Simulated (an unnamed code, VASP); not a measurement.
# Be2C: VASP beside the unnamed code

Contents of INCAR:

```
ALGO = Normal
EDIFF = 1E-7
EDIFFG = -0.01
ENCUT = 600
GGA_COMPAT = False
IBRION = 2
ISIF = 3
ISMEAR = 0
LASPH = True
LCHARG = False
LREAL = False
LWAVE = False
NELM = 120
NELMIN = 4
NSW = 80
PREC = Accurate
SIGMA = 0.01
```

Contents of KPOINTS:

```
k-points
0
Gamma
  8 8 8
```

Contents of POSCAR:

```
Be2C
1.0
    0.0000000000      2.1650000000      2.1650000000
    2.1650000000      0.0000000000      2.1650000000
    2.1650000000      2.1650000000      0.0000000000
Be C
2 1
Direct
    0.2500000000      0.2500000000      0.2500000000
    0.7500000000      0.7500000000      0.7500000000
    0.0000000000      0.0000000000      0.0000000000
```

Input for the unnamed code:

```yaml
crystal:
  lattice:
    bravais: fcc
    a: 4.33
  space_group: 225
  atoms:
    - { symbol: Be, position: [0.25, 0.75, 0.75] }
    - { symbol: C, position: [0.0, 0.0, 0.0] }
  reduce_to_primitive: true
basis:
  ecutwfc: 420.0
kpoints:
  mp_grid:
    grid: [8, 8, 8]
hamiltonian:
  xc: lda
  dispersion: none
scf:
  convergence:
    dr2_threshold: 1.0e-09
  occupations:
    method: fixed
relax:
  cell: {}
```

Alike in both runs: task relaxation of cell and atoms; functional LDA; k mesh 8 × 8 × 8; no spin polarisation.

```csv
,VASP,unnamed code
version,VASP 6.6.1,unnamed code
potentials or method,"VASP PAW LDA potentials, release 64 (Be, C), cutoff 600 eV","plane waves, PAW"
occupations,"gaussian, width 0.01 eV",fixed
valence electrons in the cell,8,8
```

|  | VASP | unnamed code | unnamed code less VASP |
| --- | --- | --- | --- |
| relaxed volume (Å³/atom) | 6.49 | 6.48 | -0.013 |
| relaxed length of the cell vector where the two differ most in proportion (Å) | 3.020 | 3.018 | -0.0021 |

LDA's correlation is that of Perdew and Zunger in VASP and of Perdew and Wang (1992) in the unnamed code. The unnamed code's warnings: stress scf threshold loose.

Cost of the runs:

|  | VASP | unnamed code |
| --- | --- | --- |
| wall time | not given | 1.2 s |
| run on | 1 core | 1 thread |
| processor | Intel Xeon 8259CL | AMD EPYC 9R45 (Zen 5) |
| launch command | `mpirun -np 1 vasp_std > vasp.out` | not recorded |

Each run was timed once on a shared host, so it is rough. The unnamed code's time covers its whole relaxation, of 7 steps. The unnamed code was a development build. These times show the scale of the cost.
